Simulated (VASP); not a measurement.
# GaN (P1) in VASP: notebook

GaN is run at these levels: r2SCAN; tasks: single point.

Program: VASP 6.6.1. These are calculated values, not measurements. Logs are shortened: lines on timing, memory, paths and dates and some standing lists are left out, and cuts for length are marked.

## (1) The cell of the first run

The typed cell holds 8 atoms: a = 3.180 Å, b = 3.180 Å, c = 10.352 Å, α = 88.24°, β = 86.48°, γ = 60.00°.

## (2) Single point, r2SCAN

File POSCAR:

```
GaN
1.0
   -3.1799996605      0.0000000000      0.0000000000
   -1.5899998302     -2.7539604900      0.0000000000
   -0.6359999321      0.0000000000     10.3320000000
Ga N
4 4
Direct
    0.1520833333      0.3333333333      0.9062500000
    0.2520833333      0.3333333333      0.4062500000
    0.6354166667      0.6666666667      0.1562500000
    0.5354166667      0.6666666667      0.6562500000
    0.3145833333      0.3333333333      0.0937500000
    0.2145833333      0.3333333333      0.5937500000
    0.5979166667      0.6666666667      0.3437500000
    0.4979166667      0.6666666667      0.8437500000
```

File INCAR.step1:

```
SYSTEM = GaN
ALGO = Normal
EDIFF = 1E-4
ENCUT = 520
GGA = PE
ISMEAR = 0
LASPH = .TRUE.
LCHARG = .FALSE.
LREAL = .FALSE.
LWAVE = .TRUE.
NBANDS = 46
NELM = 100
PREC = Accurate
SIGMA = 0.05
```

File INCAR.step2:

```
SYSTEM = GaN
ALGO = Normal
EDIFF = 1E-6
ENCUT = 520
ISIF = 2
ISMEAR = 0
ISTART = 1
LASPH = .TRUE.
LCHARG = .FALSE.
LMIXTAU = .TRUE.
LREAL = .FALSE.
LWAVE = .FALSE.
METAGGA = R2SCAN
NBANDS = 46
NELM = 100
PREC = Accurate
SIGMA = 0.05
```

File KPOINTS:

```
k-points
0
G
  10 10 3
  0 0 0
```

Potentials or basis: VASP PAW PBE potentials, release 64 (Ga_d, N).

On the command line:

```bash
> cat potpaw_PBE.64/Ga_d/POTCAR potpaw_PBE.64/N/POTCAR > POTCAR
> cp INCAR.step1 INCAR
> mpirun -np 1 vasp_std > vasp.out
> cp INCAR.step2 INCAR
> mpirun -np 1 vasp_std > vasp.out
```

OUTCAR:

```text
SYSTEM = GaN
   EDIFF = 1E-6
   ENCUT = 520
   ISIF = 2
   ISMEAR = 0
   ISTART = 1
   LASPH = .TRUE.
   LREAL = .FALSE.
   METAGGA = R2SCAN
   NELM = 100
   PREC = Accurate

 ion  position               nearest neighbor table
   1  0.152  0.333  0.906-   8 1.95   8 1.95   8 1.95   5 2.04   3 2.90
   2  0.252  0.333  0.406-   6 1.94   7 1.95   7 1.95   7 1.95
   3  0.635  0.667  0.156-   7 1.94   5 1.95   5 1.95   5 1.95   1 2.90
   4  0.535  0.667  0.656-   8 1.94   6 1.95   6 1.95   6 1.95
   5  0.315  0.333  0.094-   3 1.95   3 1.95   3 1.95   1 2.04
   6  0.215  0.333  0.594-   2 1.94   4 1.95   4 1.95   4 1.95
   7  0.598  0.667  0.344-   3 1.94   2 1.95   2 1.95   2 1.95
   8  0.498  0.667  0.844-   4 1.94   1 1.95   1 1.95   1 1.95

  LATTYP: Found a base centered monoclinic cell.
 ALAT       =     3.1799996605
 B/A-ratio  =     1.7320508076
 C/A-ratio  =     3.2552067628
 COS(beta)  =    -0.0614400296

  Lattice vectors:

 A1 = (   1.5899998303,  -2.7539604900,   0.0000000000)
 A2 = (   1.5899998302,   2.7539604900,   0.0000000000)
 A3 = (  -0.6359999321,   0.0000000000,  10.3320000000)

Analysis of symmetry for initial positions (statically):
=====================================================================
 Subroutine PRICEL returns:
 Original cell was already a primitive cell.

 Routine SETGRP: Setting up the symmetry group for a
 base centered monoclinic supercell.

 Subroutine GETGRP returns: Found  1 space group operations
 (whereof  1 operations were pure point group operations)
 out of a pool of  4 trial point group operations.

The static configuration has the point symmetry C_1 .

Analysis of symmetry for dynamics (positions and initial velocities):
=====================================================================
 Subroutine PRICEL returns:
 Original cell was already a primitive cell.

 Routine SETGRP: Setting up the symmetry group for a
 base centered monoclinic supercell.

 Subroutine GETGRP returns: Found  1 space group operations
 (whereof  1 operations were pure point group operations)
 out of a pool of  4 trial point group operations.

The dynamic configuration has the point symmetry C_1 .

 Subroutine INISYM returns: Found  1 space group operations
 (whereof  1 operations are pure point group operations),
 and found     1 'primitive' translations

----------------------------------------------------------------------------------------

                                     Primitive cell

  volume of cell :      90.4835

  direct lattice vectors                    reciprocal lattice vectors
    -3.179999661  0.000000000  0.000000000    -0.314465442  0.181556708 -0.019357336
    -1.589999830 -2.753960490  0.000000000     0.000000000 -0.363113416  0.000000000
    -0.635999932  0.000000000 10.332000000     0.000000000  0.000000000  0.096786682

  length of vectors
     3.179999661  3.179999660 10.351556401     0.363629013  0.363113416  0.096786682

  position of ions in fractional coordinates (direct lattice)
     0.152083333  0.333333333  0.906250000
     0.252083333  0.333333333  0.406250000
     0.635416667  0.666666667  0.156250000
     0.535416667  0.666666667  0.656250000
     0.314583333  0.333333333  0.093750000
     0.214583333  0.333333333  0.593750000
     0.597916667  0.666666667  0.343750000
     0.497916667  0.666666667  0.843750000

  ion indices of the primitive-cell ions
   primitive index   ion index
                 1           1
                 2           2
                 3           3
                 4           4
                 5           5
                 6           6
                 7           7
                 8           8

----------------------------------------------------------------------------------------

 KPOINTS: k-points

Automatic generation of k-mesh.
 Grid dimensions read from file:
 generate k-points for:   10   10    3

 Generating k-lattice:

  Cartesian coordinates                     Fractional coordinates (reciprocal lattice)
    -0.031446544  0.018155671 -0.001935734     0.100000000 -0.000000000 -0.000000000
     0.000000000 -0.036311342  0.000000000     0.000000000  0.100000000  0.000000000
     0.000000000  0.000000000  0.032262227     0.000000000  0.000000000  0.333333333

  Length of vectors
     0.036362901  0.036311342  0.032262227

  Shift w.r.t. Gamma in fractional coordinates (k-lattice)
     0.000000000  0.000000000  0.000000000

 Subroutine IBZKPT returns following result:
 ===========================================

 Found    152 irreducible k-points:

 Following reciprocal coordinates:
            Coordinates               Weight
  0.000000  0.000000  0.000000      1.000000
  0.100000 -0.000000 -0.000000      2.000000
 -0.100000 -0.100000  0.000000      2.000000
  0.200000 -0.000000 -0.000000      2.000000
 -0.200000 -0.200000  0.000000      2.000000
  0.300000 -0.000000 -0.000000      2.000000
[... 16 lines left out ...]
  0.300000  0.400000 -0.000000      2.000000
 -0.200000  0.100000  0.000000      2.000000
 [... further k-points ...]
   k-points           NKPTS =    152   k-points in BZ     NKDIM =    152   number of bands    NBANDS=     46
   number of dos      NEDOS =    301   number of ions     NIONS =      8
   total plane-waves  NPLWV =  46080
   dimension x,y,z NGX =    24 NGY =   24 NGZ =   80
   dimension x,y,z NGXF=    48 NGYF=   48 NGZF=  160
   ions per type =               4   4
   NGX,Y,Z   is equivalent  to a cutoff of  12.55, 12.55, 12.85 a.u.
   NGXF,Y,Z  is equivalent  to a cutoff of  25.09, 25.09, 25.70 a.u.
 SYSTEM =  GaN
   PREC   = accura    normal or accurate (medium, high low for compatibility)
   ISTART =      1    job   : 0-new  1-cont  2-samecut
   ICHARG =      0    charge: 1-file 2-atom 10-const
   ISPIN  =      1    spin polarized calculation?
   LNONCOLLINEAR =      F non collinear calculations
   LSORBIT =      F    spin-orbit coupling
   LASPH  =      T    aspherical Exc in radial PAW
   ENCUT  =  520.0 eV  38.22 Ry    6.18 a.u.   5.91  5.91 19.25*2*pi/ulx,y,z
   NELM   =    100;   NELMIN=  2; NELMDL=  0     # of ELM steps
   EDIFF  = 0.1E-05   stopping-criterion for ELM
   LREAL  =      F    real-space projection
   EDIFFG = 0.1E-04   stopping-criterion for IOM
   NSW    =      0    number of steps for IOM
   IBRION =     -1    ionic relax: 0-MD 1-quasi-New 2-CG
   NFREE  =      0    steps in history (QN), initial steepest desc. (CG)
   ISIF   =      2    stress and relaxation
   ISYM   =      2    0-nonsym 1-usesym 2-fastsym
   POTIM  = 0.5000    time-step for ionic-motion
   TEBEG  =    0.0;   TEEND  =   0.0 temperature during run
   PSTRESS=    0.0 pullay stress
   NELECT =      72.0000    total number of electrons
   NUPDOWN=      -1.0000    fix difference up-down
   EMIN   =  10.00;   EMAX   =-10.00  energy-range for DOS
   EFERMI =   0.00;   METHOD = LEGACY
   ISMEAR =     0;   SIGMA  =   0.05  broadening in eV -4-tet -1-fermi 0-gaus
   EFERMI_NEDOS =   21; number of points for ismear=-14 and -15
   IALGO  =     38    algorithm
   IMIX   =      4    mixing-type and parameters
     AMIX     =   0.40;   BMIX     =  1.00
     AMIX_MAG =   1.60;   BMIX_MAG =  1.00
  volume/ion in A,a.u.               =      11.31        76.33
  Fermi-wavevector in a.u.,A,eV,Ry     =   1.517036  2.866783 31.312431  2.301399
  Thomas-Fermi vector in A             =   2.626346
   LORBIT       =      0    0 simple, 1 ext, 2 COOP (PROOUT), +10 PAW based schemes
   METAGGA = R2SCAN    functional components
   LHFCALC =     F    Hartree Fock is set to
   AEXX    =    0.0000 exact exchange contribution
   IVDW    =     0    specifies the selected vdW correction
   LEPSILON=     F    determine dielectric tensor
   LRPA    =     F    only Hartree local field effects (RPA)
 non-spin polarized calculation
 Gauss-broadening in eV      SIGMA  =   0.05
  energy-cutoff  :      520.00
  volume of cell :       90.48
 maximum number of plane-waves:      2462
   NGX = 11   NGY = 11   NGZ = 39

 number of electron      71.9999999 magnetization

 Free energy of the ion-electron system (eV)
  ---------------------------------------------------
  ext. energy  EPLUGINS =         0.00000000
  ---------------------------------------------------
  free energy    TOTEN  =       -87.25148731 eV

  energy without entropy =      -87.25148731  energy(sigma->0) =      -87.25148731

 E-fermi :   5.5628     XC(G=0): -12.7078

 val. band max:        5.3468289147   @ k =   0.0000   0.0000   0.0000
 cond. band min:       7.4094299091   @ k =   0.0000   0.0000   0.0000
 fundamental gap:      2.0626009944
 Fermi energy:         5.5627643748

 k-point     1 :       0.0000    0.0000    0.0000
  band No.  band energies     occupation
      1     -11.6867      2.00000
      2     -11.1258      2.00000
      3     -11.0197      2.00000
      4     -10.5959      2.00000
      5      -8.8405      2.00000
      6      -8.7952      2.00000
[... 38 lines left out ...]
     45      15.9490      0.00000
     46      16.0437      0.00000

 k-point     2 :       0.1000   -0.0000   -0.0000
  band No.  band energies     occupation
      1     -11.5870      2.00000
      2     -11.0613      2.00000
      3     -10.9513      2.00000
      4     -10.5668      2.00000
      5      -8.8252      2.00000
      6      -8.7861      2.00000
[... 38 lines left out ...]
     45      15.6473      0.00000
     46      16.0617      0.00000

 k-point     3 :      -0.1000   -0.1000    0.0000
  band No.  band energies     occupation
      1     -11.5871      2.00000
      2     -11.0625      2.00000
      3     -10.9507      2.00000
      4     -10.5675      2.00000
      5      -8.8259      2.00000
      6      -8.7778      2.00000
[... 1018 lines left out ...]
     45      14.8980      0.00000
     46      15.6289      0.00000

 k-point    24 :      -0.2000    0.1000    0.0000
  band No.  band energies     occupation
      1     -11.1210      2.00000
      2     -10.7788      2.00000
      3     -10.6715      2.00000
      4     -10.4453      2.00000
      5      -8.7641      2.00000
      6      -8.7369      2.00000
[... 38 lines left out ...]
     45      15.3280      0.00000
     46      15.6906      0.00000

 [... further k-points ...]

------------------------ aborting loop because EDIFF is reached ----------------------------------------

  FORCE on cell =-STRESS in cart. coord.  units (eV):
  Direction    XX          YY          ZZ          XY          YZ          ZX
  --------------------------------------------------------------------------------------
  -------------------------------------------------------------------------------------
  Total       -0.3081594      0.9266901      1.7960034      0.4320063      0.2722513      2.9068359
  in kB       -5.4565344     16.4087660     31.8015701      7.6494716      4.8207143     51.4709189
  external PRESSURE =      14.2512673 kB  Pullay stress =       0.0000000 kB

 VOLUME and BASIS-vectors are now :
 -----------------------------------------------------------------------------
  energy-cutoff  :      520.00
  volume of cell :       90.48
      direct lattice vectors                 reciprocal lattice vectors
    -3.179999661  0.000000000  0.000000000    -0.314465442  0.181556708 -0.019357336
    -1.589999830 -2.753960490  0.000000000     0.000000000 -0.363113416  0.000000000
    -0.635999932  0.000000000 10.332000000     0.000000000  0.000000000  0.096786682

 POSITION                                       TOTAL-FORCE (eV/Angst)
 -----------------------------------------------------------------------------------
     -1.59000     -0.91799      9.36338        -0.867452      0.107418      0.314898
     -1.59000     -0.91799      4.19738         0.016308     -0.002938     -0.221606
     -3.18000     -1.83597      1.61438         0.152838     -0.179383      0.045040
     -3.18000     -1.83597      6.78038        -0.060910     -0.021463     -0.233113
     -1.59000     -0.91799      0.96863         0.963785      0.231446     -0.421582
     -1.59000     -0.91799      6.13463        -0.004645     -0.006845      0.205265
     -3.18000     -1.83597      3.55163         0.052200      0.018217      0.233339
     -3.18000     -1.83597      8.71762        -0.252124     -0.146452      0.077759
 -----------------------------------------------------------------------------------
    total drift:                                0.000294     -0.006766      0.087057

  FREE ENERGIE OF THE ION-ELECTRON SYSTEM (eV)
  ---------------------------------------------------
  free  energy   TOTEN  =       -87.2514873091 eV

  energy  without entropy=      -87.2514873091  energy(sigma->0) =      -87.25148731
```

Run time: 13 min. Hardware: 1 thread of Intel Xeon 6975P-C (Granite Rapids), shared host; peak memory 0.54 GiB.

What came out:

```yaml
Free_energy: -87.2515 eV
Pressure: 1.4 GPa
Largest_force: 1.077 eV/Å
Band_gap_on_the_k_mesh: 2.06 eV, direct
```

Forces on the atoms (eV/Å):
```
Ga  -0.867  0.107  0.315
Ga   0.016 -0.003 -0.222
Ga   0.153 -0.179  0.045
Ga  -0.061 -0.021 -0.233
N    0.964  0.231 -0.422
N   -0.005 -0.007  0.205
N    0.052  0.018  0.233
N   -0.252 -0.146  0.078
```

Levels at points of the mesh, in eV from the valence-band top:
```tsv
k point	band 34	band 35	band 36	band 37	band 38	band 39
(0.00, 0.00, 0.00)	-0.31	-0.18	0.00	2.06	4.43	4.60
(0.50, 0.00, 0.00)	-2.12	-1.76	-1.16	4.43	4.93	5.62
(0.50, 0.50, 0.00)	-2.12	-1.57	-1.19	4.14	4.61	5.34
(0.00, 0.50, 0.00)	-2.04	-1.85	-1.21	4.31	4.73	5.47
```

Caveat: the PAW data sets were made with another functional, which shifts forces and pressure a little. r2SCAN opens gaps a little over a GGA but as a rule still falls short of measured ones.

## (3) Single point, r2SCAN

File POSCAR:

```
GaN
1.0
   -3.1799996605      0.0000000000      0.0000000000
   -1.5899998302     -2.7539604900      0.0000000000
   -0.9539998981      0.0000000000     10.3320000000
Ga N
4 4
Direct
    0.0614583333      0.3333333333      0.9062500000
    0.2114583333      0.3333333333      0.4062500000
    0.6197916667      0.6666666667      0.1562500000
    0.4697916667      0.6666666667      0.6562500000
    0.3052083333      0.3333333333      0.0937500000
    0.1552083333      0.3333333333      0.5937500000
    0.5635416667      0.6666666667      0.3437500000
    0.4135416667      0.6666666667      0.8437500000
```

File INCAR.step1:

```
  ALGO = Normal
  EDIFF = 1E-4
  ENCUT = 520
  GGA = PE
  ISMEAR = 0
  LASPH = T
  LCHARG = F
  LREAL = F
  LWAVE = T
  NBANDS = 46
  NELM = 80
  PREC = Accurate
  SIGMA = 0.05
```

File INCAR.step2:

```
  ALGO = Normal
  EDIFF = 1E-6
  ENCUT = 520
  ISIF = 2
  ISMEAR = 0
  ISTART = 1
  LASPH = T
  LCHARG = T
  LELF = T
  LMIXTAU = T
  LREAL = F
  LVHAR = T
  LWAVE = F
  METAGGA = R2SCAN
  NBANDS = 46
  NELM = 80
  PREC = Accurate
  SIGMA = 0.05
```

File KPOINTS:

```
k-points
0
Gamma
  10 10 3
```

Potentials or basis: VASP PAW PBE potentials, release 64 (Ga_d, N).

On the command line:

```bash
> cat potpaw_PBE.64/Ga_d/POTCAR potpaw_PBE.64/N/POTCAR > POTCAR
> cp INCAR.step1 INCAR
> mpirun -np 1 vasp_std > vasp.out
> cp INCAR.step2 INCAR
> mpirun -np 1 vasp_std > vasp.out
```

Wall time 27 min (1 thread of Intel Xeon Platinum 8259CL at 2.50GHz (Skylake/Cascade Lake), shared host); peak memory 0.54 GiB.

Results (log left out):

```yaml
Free_energy: -86.8170 eV
Pressure: 1.0 GPa
Largest_force: 1.444 eV/Å
Band_gap_on_the_k_mesh: 1.82 eV, direct
```

Forces on the atoms (eV/Å):
```
Ga  -1.092  0.208  0.397
Ga   0.014 -0.002 -0.305
Ga   0.151 -0.335  0.221
Ga  -0.066 -0.049 -0.330
N    1.236  0.471 -0.578
N   -0.006 -0.016  0.265
N    0.059  0.038  0.321
N   -0.298 -0.315  0.008
```

Stress tensor (GPa, compression positive):
```
-2.84  0.94  6.23
 0.94  1.77  1.12
 6.23  1.12  4.12
```

Levels at points of the mesh, in eV from the valence-band top:
```
           k point  band 33  band 34  band 35  band 36  band 37  band 38  band 39  band 40
(0.00, 0.00, 0.00)    -0.62    -0.38    -0.24     0.00     1.82     4.20     4.50     4.66
(0.50, 0.00, 0.00)    -2.43    -2.13    -1.62    -1.14     3.89     4.88     5.36     5.57
(0.50, 0.50, 0.00)    -2.24    -2.14    -1.41    -1.12     3.56     4.46     5.27     5.86
(0.00, 0.50, 0.00)    -2.22    -1.95    -1.78    -1.32     3.67     4.63     5.37     5.60
```

Caveat: the PAW data sets were made with another functional, which shifts forces and pressure a little.

## (4) Single point, r2SCAN

File POSCAR:

```
GaN
1.0
   -3.1799996605      0.0000000000      0.0000000000
   -1.5899998302     -2.7539604900      0.0000000000
   -1.2719998642      0.0000000000     10.3320000000
Ga N
4 4
Direct
   -0.0291666667      0.3333333333      0.9062500000
    0.1708333333      0.3333333333      0.4062500000
    0.6041666667      0.6666666667      0.1562500000
    0.4041666667      0.6666666667      0.6562500000
    0.2958333333      0.3333333333      0.0937500000
    0.0958333333      0.3333333333      0.5937500000
    0.5291666667      0.6666666667      0.3437500000
    0.3291666667      0.6666666667      0.8437500000
```

File INCAR.step1:

```
SYSTEM = GaN
  PREC = Accurate
  ENCUT = 520
  ISMEAR = 0
  SIGMA = 0.05
  LREAL = .False.
  LASPH = .True.
  NELM = 100
  NBANDS = 46
  GGA = PE
  ALGO = Normal
  EDIFF = 1E-4
  LWAVE = .True.
  LCHARG = .False.
```

File INCAR.step2:

```
SYSTEM = GaN
  PREC = Accurate
  ENCUT = 520
  EDIFF = 1E-6
  ISMEAR = 0
  SIGMA = 0.05
  LREAL = .False.
  LASPH = .True.
  NELM = 100
  ALGO = Normal
  ISIF = 2
  LWAVE = .False.
  LCHARG = .False.
  METAGGA = R2SCAN
  LMIXTAU = .True.
  NBANDS = 46
  ISTART = 1
```

File KPOINTS:

```
Automatic mesh
0
Gamma
  10 10 3
  0 0 0
```

On the command line:

```bash
> cat potpaw_PBE.64/Ga_d/POTCAR potpaw_PBE.64/N/POTCAR > POTCAR
> cp INCAR.step1 INCAR
> mpirun -np 1 vasp_std > vasp.out
> cp INCAR.step2 INCAR
> mpirun -np 1 vasp_std > vasp.out
```

Run time: 37 min. Hardware: 1 thread of Intel Xeon 6975P-C, shared host; peak memory 0.54 GiB.

Results (log left out):

```yaml
Free_energy: -86.3929 eV
Pressure: 0.8 GPa
Largest_force: 1.260 eV/Å
Band_gap_on_the_k_mesh: 1.60 eV, direct
```

Forces in eV/Å, atoms in the order of the input:
```
Ga  -0.802  0.318  0.248
Ga   0.009 -0.006 -0.362
Ga   0.092 -0.476  0.357
Ga  -0.052 -0.076 -0.413
N    0.926  0.705 -0.482
N   -0.002 -0.028  0.317
N    0.045  0.059  0.399
N   -0.216 -0.496 -0.063
```

Stress tensor (GPa, compression positive):
```
-5.08  0.71  4.52
 0.71  1.87  1.88
 4.52  1.88  5.66
```

Levels at points of the mesh, in eV from the valence-band top:
```tsv
k point	band 32	band 33	band 34	band 35	band 36	band 37	band 38	band 39	band 40	band 41
(0.00, 0.00, 0.00)	-0.67	-0.60	-0.37	-0.25	0.00	1.60	4.04	4.44	4.65	8.17
(0.50, 0.00, 0.00)	-2.57	-2.49	-2.10	-1.53	-1.01	3.38	4.84	5.24	5.35	5.88
(0.50, 0.50, 0.00)	-2.51	-2.27	-2.11	-1.42	-0.83	3.03	4.38	5.25	5.83	6.82
(0.00, 0.50, 0.00)	-2.53	-2.25	-1.82	-1.66	-1.40	3.06	4.58	5.27	5.59	6.27
```

Caveat: the PAW data sets were made with another functional, which shifts forces and pressure a little. r2SCAN opens gaps a little over a GGA but as a rule still falls short of measured ones.

## (5) The runs side by side

| cell | gap on the mesh (eV) | pressure (GPa) | largest force (eV/Å) |
| --- | --- | --- | --- |
| a = 3.180, b = 3.180, c = 10.352 Å, angles 88.2, 86.5, 60.0°, 8 atoms | 2.06 | 1.4 | 1.08 |
| a = 3.180, b = 3.180, c = 10.376 Å, angles 87.4, 84.7, 60.0°, 8 atoms | 1.82 | 1.0 | 1.44 |
| a = 3.180, b = 3.180, c = 10.410 Å, angles 86.5, 83.0, 60.0°, 8 atoms | 1.60 | 0.8 | 1.26 |

Alike in all rows: task single point; level r2SCAN; potentials or basis VASP PAW PBE potentials, release 64 (Ga_d, N); no spin polarisation; k mesh 10 × 10 × 3; cutoff (eV) 520; smearing gaussian 0.05 eV.

Caveats: the PAW data sets were made with another functional, which shifts forces and pressure a little.

Total energies depend on the potentials used, so only differences within one code and one set of settings carry meaning.
